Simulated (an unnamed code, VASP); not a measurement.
## Al2O3 in VASP and in the unnamed code

INCAR

```
SYSTEM = Al2O3
PREC     = Accurate       ! precision mode
ENCUT    = 520            ! plane-wave cutoff, eV
EDIFF    = 1E-8           ! SCF threshold, eV
ISMEAR   = -1             ! smearing method
SIGMA    = 0.02           ! smearing width, eV
LREAL    = .False.        ! projectors in reciprocal space
LASPH    = .True.         ! aspherical terms in the spheres
NELM     = 80             ! most SCF steps
ALGO     = Normal         ! electronic algorithm
ISIF     = 2              ! what is computed and relaxed
LWAVE    = .False.        ! write WAVECAR
LCHARG   = .False.        ! write CHGCAR
LEFG     = .True.       
NBANDS   = 35             ! bands
```

The input KPOINTS:

```
Automatic mesh
0
Gamma
  8 8 8
  0 0 0
```

POSCAR

```
Al2O3
1.0
    2.3802500000      1.3742379782      4.3318666667
   -2.3802500000      1.3742379782      4.3318666667
    0.0000000000     -2.7484759565      4.3318666667
Al O
4 6
Direct
    0.3520823947      0.3520823947      0.3520823947
    0.1479176053      0.1479176053      0.1479176053
    0.6479176053      0.6479176053      0.6479176053
    0.8520823947      0.8520823947      0.8520823947
    0.5564629983      0.9435370017      0.2500000000
    0.2500000000      0.5564629983      0.9435370017
    0.9435370017      0.2500000000      0.5564629983
    0.4435370017      0.0564629983      0.7500000000
    0.7500000000      0.4435370017      0.0564629983
    0.0564629983      0.7500000000      0.4435370017
```

Input for the unnamed code:

```yaml
crystal:
  lattice:
    - [2.38025, 1.3742379782, 4.3318666667]
    - [-2.38025, 1.3742379782, 4.3318666667]
    - [0.0, -2.7484759565, 4.3318666667]
  atoms:
    - { symbol: Al, position: [0.3520823947, 0.3520823947, 0.3520823947] }
    - { symbol: Al, position: [0.1479176053, 0.1479176053, 0.1479176053] }
    - { symbol: Al, position: [0.6479176053, 0.6479176053, 0.6479176053] }
    - { symbol: Al, position: [0.8520823947, 0.8520823947, 0.8520823947] }
    - { symbol: O, position: [0.5564629983, 0.9435370017, 0.25] }
    - { symbol: O, position: [0.25, 0.5564629983, 0.9435370017] }
    - { symbol: O, position: [0.9435370017, 0.25, 0.5564629983] }
    - { symbol: O, position: [0.4435370017, 0.0564629983, 0.75] }
    - { symbol: O, position: [0.75, 0.4435370017, 0.0564629983] }
    - { symbol: O, position: [0.0564629983, 0.75, 0.4435370017] }
kpoints:
  mp_grid: { grid: [8, 8, 8] }
scf:
  occupations: { method: fermi_dirac, width: 0.02 }
hamiltonian:
  xc: lda
  pseudopotentials: { kind: paw, frozen_core: stored }
output:
  forces: true
  stress: true
  populations: true
  efg: { quadrupole_moments_barn: { Al: 0.1466, O: -0.02558 } }
  write_density: true
  write_potential: true
  elf: true
  volumetric_format: npy
```

Alike in both runs: task electric field gradients; functional LDA; k mesh 8 × 8 × 8; occupations fermi-dirac, width 0.02 eV; no spin polarisation.

|  | VASP | unnamed code |
| --- | --- | --- |
| version | VASP 6.6.1 | unnamed code |
| potentials or method | VASP PAW LDA potentials, release 64 (Al, O) | plane-wave PAW, scalar-relativistic |
| plane-wave cutoff (eV) | 520 | 420 |
| valence electrons in the cell | 48 | 48 |

The unnamed code gave:

```
gap on the k mesh at the Fermi level (eV)                     : 6.18
pressure (GPa)                                                : -4.6
traceless stress, the component that is largest in VASP (GPa) : -0.16
rms of the force components (eV/Å)                            : 0.042
size of Vzz on the site where it differs most (V/Å²)          : 38.5
```

Problem. What did VASP give for the same quantities?

Solution. gap on the k mesh at the Fermi level (eV): 6.17; pressure (GPa): -4.5; traceless stress, the component that is largest in VASP (GPa): -0.25; rms of the force components (eV/Å): 0.046; size of Vzz on the site where it differs most (V/Å²): 36.3.

The unnamed code warns that its potentials were made for another functional, while VASP's fit it. LDA's correlation is that of Perdew and Zunger in VASP and of Perdew and Wang (1992) in the unnamed code. Atom by atom the forces differ by 0.005 eV/Å (rms over components).

How long it took:

|  | VASP | unnamed code |
| --- | --- | --- |
| wall time | not given | 19 s |
| run on | 1 core | 4 threads |
| processor | Intel Xeon Platinum 8375C (Ice Lake) | Intel Xeon at 2.5 GHz (Skylake/Cascade Lake) |
| launch command | `mpirun -np 1 vasp_std > vasp.out` | `dft run input.yaml --threads 4 --pin off --max-ram 8192MiB --backend cpu --events-out ev --progress --plain --runs-dir out` |

Each time is that of a single run on a host shared with other jobs, which can slow it. A run may also have computed things that aren't shown. The unnamed code was a development build. These times show the scale of the cost.
